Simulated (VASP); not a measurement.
# CeC: single point with PBEsol

Crystal: CeC.

```
CELL_PARAMETERS angstrom
0.00000 2.70600 2.70600
2.70600 0.00000 2.70600
2.70600 2.70600 0.00000
ATOMIC_POSITIONS crystal
Ce 0.00000 0.00000 0.00000
C 0.25000 0.25000 0.25000
```

```
Program             : VASP 6.6.1
Task                : single point
Functional          : PBEsol
Potentials or basis : VASP PAW PBE potentials, release 64 (Ce, C)
Cutoff              : 600 eV
k mesh              : 12 × 12 × 12
Occupations         : gaussian, width 0.05 eV
Spin                : no spin polarisation
```

| Property | Result |
| --- | --- |
| Pressure | 0.5 GPa |
| Band gap on the k mesh | 0.07 eV (least direct gap 0.78 eV) |

Levels at points of the mesh, in eV from the valence-band top:
```tsv
k point	band 6	band 7	band 8	band 9	band 10	band 11
(0.00, 0.00, 0.00)	-2.12	-2.12	-2.12	0.07	0.90	0.90
(0.50, 0.00, 0.00)	-1.46	-1.46	-0.38	0.55	0.82	0.86
(0.50, 0.50, 0.00)	-3.03	0.00	0.00	0.78	0.78	0.85
```

Wall time 80 s on 1 thread of Intel Xeon 8481C, with other jobs on the host, peak memory 0.23 GiB.

Caveat: the PAW data sets were made with another functional, which shifts forces and pressure a little; spin-orbit coupling is left out, which moves the levels of the heavy elements; semilocal functionals describe open f shells poorly, which spoils levels, moments and volumes. A k mesh can miss the band edges.
